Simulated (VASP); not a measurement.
# CoSi8Ni3 (Pm-3m) in VASP: single point with PBE

Aim: the single point of CoSi8Ni3 with PBE.

Program: VASP 6.6.1. These are calculated values, not measurements. Logs are shortened: lines on timing, memory, paths and dates and some standing lists are left out, and cuts for length are marked.

### 1 The cell of the first run

It takes space group Pm-3m (No. 221, cubic). The conventional cell has a = 5.410 Å, b = 5.410 Å, c = 5.410 Å, α = 90.00°, β = 90.00°, γ = 90.00°. Within 3.1 Å of Co (site symmetry m-3m) lie 8 Si at 2.32 Å. Si (site symmetry 3m) has 1 Co at 2.32 Å and 3 Ni at 2.35 Å and 6 Si at 2.68 to 2.73 Å within 3.1 Å. Within 3.1 Å of Ni (site symmetry 4/mmm) lie 8 Si at 2.35 Å.

### 2 Single point, PBE, collinear spin, ferromagnetic start

Input file INCAR:

```
SYSTEM = CoSi8Ni3
PREC     = Accurate       ! precision mode
ENCUT    = 520            ! plane-wave cutoff, eV
EDIFF    = 1E-6           ! SCF threshold, eV
ISMEAR   = 0              ! smearing method
SIGMA    = 0.1            ! smearing width, eV
LREAL    = .False.        ! projectors in reciprocal space
LASPH    = .True.         ! aspherical terms in the spheres
NELM     = 150            ! most SCF steps
ALGO     = Normal         ! electronic algorithm
ISIF     = 2              ! what is computed and relaxed
LWAVE    = .False.        ! write WAVECAR
LCHARG   = .False.        ! write CHGCAR
ISPIN    = 2              ! spin polarisation
MAGMOM   = 3 0 0 0 0 0 0 0 0 2 2 2 ! initial moments
LORBIT   = 11             ! projections on sites
LMAXMIX  = 4              ! l up to which the mixer works
GGA      = PE             ! functional
NBANDS   = 52             ! bands
```

Input file KPOINTS:

```
regular mesh
0
Gamma
  4 4 4
  0 0 0
```

Input file POSCAR:

```
CoSi8Ni3
1.0
    5.4096442000      0.0000000000      0.0000000000
    0.0000000000      5.4096442000      0.0000000000
    0.0000000000      0.0000000000      5.4096442000
Co Si Ni
1 8 3
Direct
    0.5000000000      0.5000000000      0.5000000000
    0.7480230000      0.2519770000      0.2519770000
    0.2519770000      0.2519770000      0.7480230000
    0.7480230000      0.7480230000      0.7480230000
    0.2519770000      0.7480230000      0.2519770000
    0.2519770000      0.7480230000      0.7480230000
    0.7480230000      0.7480230000      0.2519770000
    0.2519770000      0.2519770000      0.2519770000
    0.7480230000      0.2519770000      0.7480230000
    0.5000000000      0.0000000000      0.0000000000
    0.0000000000      0.0000000000      0.5000000000
    0.0000000000      0.5000000000      0.0000000000
```

Potentials or basis: VASP PAW PBE potentials, release 64 (Co, Si, Ni).

On the command line:

```sh
cat potpaw_PBE.64/Co/POTCAR potpaw_PBE.64/Si/POTCAR potpaw_PBE.64/Ni/POTCAR > POTCAR
mpirun -np 1 vasp_std > vasp.out
```

OUTCAR:

```text
SYSTEM = CoSi8Ni3
   PREC = Accurate
   ENCUT = 520
   EDIFF = 1E-6
   ISMEAR = 0
   LREAL = .False.
   LASPH = .True.
   NELM = 150
   ISIF = 2
   ISPIN = 2
   LORBIT = 11
   GGA = PE

 ion  position               nearest neighbor table
   1  0.500  0.500  0.500-   2 2.32   3 2.32   4 2.32   5 2.32   6 2.32   7 2.32   8 2.32   9 2.32

   2  0.748  0.252  0.252-   1 2.32  10 2.35  12 2.35  11 2.35   7 2.68   8 2.68   9 2.68   8 2.73
                             9 2.73   7 2.73
   3  0.252  0.252  0.748-   1 2.32  10 2.35  12 2.35  11 2.35   6 2.68   8 2.68   9 2.68   8 2.73
                             6 2.73   9 2.73
   4  0.748  0.748  0.748-   1 2.32  10 2.35  12 2.35  11 2.35   6 2.68   7 2.68   9 2.68   9 2.73
                             7 2.73   6 2.73
   5  0.252  0.748  0.252-   1 2.32  10 2.35  12 2.35  11 2.35   6 2.68   7 2.68   8 2.68   8 2.73
                             6 2.73   7 2.73
   6  0.252  0.748  0.748-   1 2.32  10 2.35  12 2.35  11 2.35   3 2.68   4 2.68   5 2.68   5 2.73
                             3 2.73   4 2.73
   7  0.748  0.748  0.252-   1 2.32  10 2.35  12 2.35  11 2.35   2 2.68   4 2.68   5 2.68   2 2.73
                             5 2.73   4 2.73
   8  0.252  0.252  0.252-   1 2.32  10 2.35  12 2.35  11 2.35   2 2.68   3 2.68   5 2.68   3 2.73
                             5 2.73   2 2.73
   9  0.748  0.252  0.748-   1 2.32  10 2.35  12 2.35  11 2.35   2 2.68   3 2.68   4 2.68   2 2.73
                             3 2.73   4 2.73
  10  0.500  0.000  0.000-   2 2.35   3 2.35   4 2.35   5 2.35   6 2.35   7 2.35   8 2.35   9 2.35

  11  0.000  0.000  0.500-   2 2.35   3 2.35   4 2.35   5 2.35   6 2.35   7 2.35   8 2.35   9 2.35

  12  0.000  0.500  0.000-   2 2.35   3 2.35   4 2.35   5 2.35   6 2.35   7 2.35   8 2.35   9 2.35

  LATTYP: Found a simple cubic cell.
 ALAT       =     5.4096442000

  Lattice vectors:

 A1 = (   5.4096442000,   0.0000000000,   0.0000000000)
 A2 = (   0.0000000000,   5.4096442000,   0.0000000000)
 A3 = (   0.0000000000,   0.0000000000,   5.4096442000)

Analysis of symmetry for initial positions (statically):
=====================================================================
 Subroutine PRICEL returns:
 Original cell was already a primitive cell.

 Routine SETGRP: Setting up the symmetry group for a
 simple cubic supercell.

 Subroutine GETGRP returns: Found 48 space group operations
 (whereof 48 operations were pure point group operations)
 out of a pool of 48 trial point group operations.

The static configuration has the point symmetry O_h .

Analysis of symmetry for dynamics (positions and initial velocities):
=====================================================================
 Subroutine PRICEL returns:
 Original cell was already a primitive cell.

 Routine SETGRP: Setting up the symmetry group for a
 simple cubic supercell.

 Subroutine GETGRP returns: Found 48 space group operations
 (whereof 48 operations were pure point group operations)
 out of a pool of 48 trial point group operations.

The dynamic configuration has the point symmetry O_h .

Analysis of structural, dynamic, and magnetic symmetry:
=====================================================================
 Subroutine PRICEL returns:
 Original cell was already a primitive cell.

 Routine SETGRP: Setting up the symmetry group for a
 simple cubic supercell.

 Subroutine GETGRP returns: Found 48 space group operations
 (whereof 48 operations were pure point group operations)
 out of a pool of 48 trial point group operations.

The overall configuration has the point symmetry O_h .

 Subroutine INISYM returns: Found 48 space group operations
 (whereof 48 operations are pure point group operations),
 and found     1 'primitive' translations

----------------------------------------------------------------------------------------

                                     Primitive cell

  volume of cell :     158.3092

  direct lattice vectors                    reciprocal lattice vectors
     5.409644200  0.000000000  0.000000000     0.184855041  0.000000000  0.000000000
     0.000000000  5.409644200  0.000000000     0.000000000  0.184855041  0.000000000
     0.000000000  0.000000000  5.409644200     0.000000000  0.000000000  0.184855041

  length of vectors
     5.409644200  5.409644200  5.409644200     0.184855041  0.184855041  0.184855041

  position of ions in fractional coordinates (direct lattice)
     0.500000000  0.500000000  0.500000000
     0.748023000  0.251977000  0.251977000
     0.251977000  0.251977000  0.748023000
     0.748023000  0.748023000  0.748023000
     0.251977000  0.748023000  0.251977000
     0.251977000  0.748023000  0.748023000
     0.748023000  0.748023000  0.251977000
     0.251977000  0.251977000  0.251977000
     0.748023000  0.251977000  0.748023000
[... 60 lines left out ...]
   dimension x,y,z NGX =    40 NGY =   40 NGZ =   40
   dimension x,y,z NGXF=    80 NGYF=   80 NGZF=   80
   ions per type =               1   8   3
   NGX,Y,Z   is equivalent  to a cutoff of  12.29, 12.29, 12.29 a.u.
   NGXF,Y,Z  is equivalent  to a cutoff of  24.59, 24.59, 24.59 a.u.
 SYSTEM =  CoSi8Ni3
   PREC   = accura    normal or accurate (medium, high low for compatibility)
   ISTART =      0    job   : 0-new  1-cont  2-samecut
   ICHARG =      2    charge: 1-file 2-atom 10-const
   ISPIN  =      2    spin polarized calculation?
   LNONCOLLINEAR =      F non collinear calculations
   LSORBIT =      F    spin-orbit coupling
   LASPH  =      T    aspherical Exc in radial PAW
   ENCUT  =  520.0 eV  38.22 Ry    6.18 a.u.  10.06 10.06 10.06*2*pi/ulx,y,z
   NELM   =    150;   NELMIN=  2; NELMDL= -5     # of ELM steps
   EDIFF  = 0.1E-05   stopping-criterion for ELM
   LREAL  =      F    real-space projection
   EDIFFG = 0.1E-04   stopping-criterion for IOM
   NSW    =      0    number of steps for IOM
   IBRION =     -1    ionic relax: 0-MD 1-quasi-New 2-CG
   NFREE  =      0    steps in history (QN), initial steepest desc. (CG)
   ISIF   =      2    stress and relaxation
   ISYM   =      2    0-nonsym 1-usesym 2-fastsym
   POTIM  = 0.5000    time-step for ionic-motion
   TEBEG  =    0.0;   TEEND  =   0.0 temperature during run
   PSTRESS=    0.0 pullay stress
   NELECT =      71.0000    total number of electrons
   NUPDOWN=      -1.0000    fix difference up-down
   EMIN   =  10.00;   EMAX   =-10.00  energy-range for DOS
   EFERMI =   0.00;   METHOD = LEGACY
   ISMEAR =     0;   SIGMA  =   0.10  broadening in eV -4-tet -1-fermi 0-gaus
   EFERMI_NEDOS =   21; number of points for ismear=-14 and -15
   IALGO  =     38    algorithm
   IMIX   =      4    mixing-type and parameters
     AMIX     =   0.40;   BMIX     =  1.00
     AMIX_MAG =   1.60;   BMIX_MAG =  1.00
  volume/ion in A,a.u.               =      13.19        89.03
  Fermi-wavevector in a.u.,A,eV,Ry     =   1.253119  2.368051 21.365320  1.570307
  Thomas-Fermi vector in A             =   2.386987
   LORBIT       =     11    0 simple, 1 ext, 2 COOP (PROOUT), +10 PAW based schemes
   GGA     = PE    functional components
   LHFCALC =     F    Hartree Fock is set to
   AEXX    =    0.0000 exact exchange contribution
   IVDW    =     0    specifies the selected vdW correction
   LEPSILON=     F    determine dielectric tensor
   LRPA    =     F    only Hartree local field effects (RPA)
 spin polarized calculation
 Gauss-broadening in eV      SIGMA  =   0.10
  energy-cutoff  :      520.00
  volume of cell :      158.31
 maximum number of plane-waves:      4337
   NGX = 21   NGY = 21   NGZ = 21

 number of electron      71.0000022 magnetization       0.0052763

 number of electron      71.0000022 magnetization      -0.0000321

 Free energy of the ion-electron system (eV)
  ---------------------------------------------------
  ext. energy  EPLUGINS =         0.00000000
  ---------------------------------------------------
  free energy    TOTEN  =       -71.78517650 eV

  energy without entropy =      -71.76729181  energy(sigma->0) =      -71.77623416

 E-fermi :  10.3400     XC(G=0): -11.5852

 val. band max:       10.2706304678   @ k =   0.0000   0.0000   0.0000
 cond. band min:      10.4109954180   @ k =   0.2500   0.0000   0.0000
 fundamental gap:      0.1403649502
 Fermi energy:        10.3400213411

 spin component 1

 k-point     1 :       0.0000    0.0000    0.0000
  band No.  band energies     occupation
      1      -3.3578      1.00000
      2       0.6187      1.00000
      3       0.6187      1.00000
      4       0.6187      1.00000
      5       2.4148      1.00000
      6       2.4148      1.00000
[... 489 lines left out ...]
     46      12.4744      0.00000
     47      12.5021      0.00000
 Fermi energy:        10.3400213411

 spin component 2

 k-point     1 :       0.0000    0.0000    0.0000
  band No.  band energies     occupation
      1      -3.3578      1.00000
      2       0.6187      1.00000
      3       0.6187      1.00000
      4       0.6187      1.00000
      5       2.4148      1.00000
      6       2.4148      1.00000
[... 489 lines left out ...]
     46      12.4744      0.00000
     47      12.5020      0.00000
 [bands above 47 left out]

------------------------ aborting loop because EDIFF is reached ----------------------------------------

  FORCE on cell =-STRESS in cart. coord.  units (eV):
  Direction    XX          YY          ZZ          XY          YZ          ZX
  --------------------------------------------------------------------------------------
  -------------------------------------------------------------------------------------
  Total        0.4093219      0.4093219      0.4093219     -0.0000000      0.0000000      0.0000000
  in kB        4.1425660      4.1425660      4.1425660     -0.0000000      0.0000000      0.0000000
  external PRESSURE =       4.1425660 kB  Pullay stress =       0.0000000 kB

 VOLUME and BASIS-vectors are now :
 -----------------------------------------------------------------------------
  energy-cutoff  :      520.00
  volume of cell :      158.31
      direct lattice vectors                 reciprocal lattice vectors
     5.409644200  0.000000000  0.000000000     0.184855041  0.000000000  0.000000000
     0.000000000  5.409644200  0.000000000     0.000000000  0.184855041  0.000000000
     0.000000000  0.000000000  5.409644200     0.000000000  0.000000000  0.184855041

 POSITION                                       TOTAL-FORCE (eV/Angst)
 -----------------------------------------------------------------------------------
      2.70482      2.70482      2.70482         0.000000     -0.000000      0.000000
      4.04654      1.36311      1.36311         0.004715     -0.004715     -0.004715
      1.36311      1.36311      4.04654        -0.004715     -0.004715      0.004715
      4.04654      4.04654      4.04654         0.004715      0.004715      0.004715
      1.36311      4.04654      1.36311        -0.004715      0.004715     -0.004715
      1.36311      4.04654      4.04654        -0.004715      0.004715      0.004715
      4.04654      4.04654      1.36311         0.004715      0.004715     -0.004715
      1.36311      1.36311      1.36311        -0.004715     -0.004715     -0.004715
      4.04654      1.36311      4.04654         0.004715     -0.004715      0.004715
      2.70482      0.00000      0.00000         0.000000     -0.000000      0.000000
      0.00000      0.00000      2.70482         0.000000     -0.000000      0.000000
      0.00000      2.70482      0.00000         0.000000     -0.000000      0.000000
 -----------------------------------------------------------------------------------
    total drift:                               -0.000000      0.000000     -0.000000

  FREE ENERGIE OF THE ION-ELECTRON SYSTEM (eV)
  ---------------------------------------------------
  free  energy   TOTEN  =       -71.7851765018 eV

  energy  without entropy=      -71.7672918108  energy(sigma->0) =      -71.77623416

 total charge

# of ion       s       p       d       tot
------------------------------------------
    1        0.521   0.750   7.560   8.831
    2        0.733   0.848   0.000   1.581
    3        0.733   0.848   0.000   1.581
    4        0.733   0.848   0.000   1.581
    5        0.733   0.848   0.000   1.581
    6        0.733   0.848   0.000   1.581
    7        0.733   0.848   0.000   1.581
    8        0.733   0.848   0.000   1.581
    9        0.733   0.848   0.000   1.581
   10        0.562   0.782   8.440   9.784
   11        0.562   0.782   8.440   9.784
   12        0.562   0.782   8.440   9.784
--------------------------------------------------
tot          8.069   9.880  32.880  50.830

 magnetization (x)

# of ion       s       p       d       tot
------------------------------------------
    1       -0.000  -0.000  -0.000  -0.000
    2        0.000   0.000   0.000   0.000
    3        0.000   0.000   0.000   0.000
    4        0.000   0.000   0.000   0.000
    5        0.000   0.000   0.000   0.000
    6        0.000   0.000   0.000   0.000
    7        0.000   0.000   0.000   0.000
    8        0.000   0.000   0.000   0.000
    9        0.000   0.000   0.000   0.000
   10        0.000   0.000   0.000   0.000
   11        0.000   0.000   0.000   0.000
   12        0.000   0.000   0.000   0.000
--------------------------------------------------
tot          0.000   0.000  -0.000   0.000
```

It took 3.8 min on 1 thread of Intel Xeon Platinum 8488C (Sapphire Rapids), shared host; peak memory 0.35 GiB.

Results:

| Quantity | Value |
| --- | --- |
| Free energy | -71.7852 eV |
| Pressure | 0.4 GPa |
| Largest force | 0.008 eV/Å |
| Net moment | 0.00 μB per cell |
| Valence electrons inside the program's atomic spheres | Co 8.83; Si 1.58; Ni 9.78 |

Forces on the atoms (eV/Å):
```
Co   0.000  0.000  0.000
Si   0.005 -0.005 -0.005
Si  -0.005 -0.005  0.005
Si   0.005  0.005  0.005
Si  -0.005  0.005 -0.005
Si  -0.005  0.005  0.005
Si   0.005  0.005 -0.005
Si  -0.005 -0.005 -0.005
Si   0.005 -0.005  0.005
Ni   0.000  0.000  0.000
Ni   0.000  0.000  0.000
Ni   0.000  0.000  0.000
```

Caveat: the moments typed at the start vanished in this run.
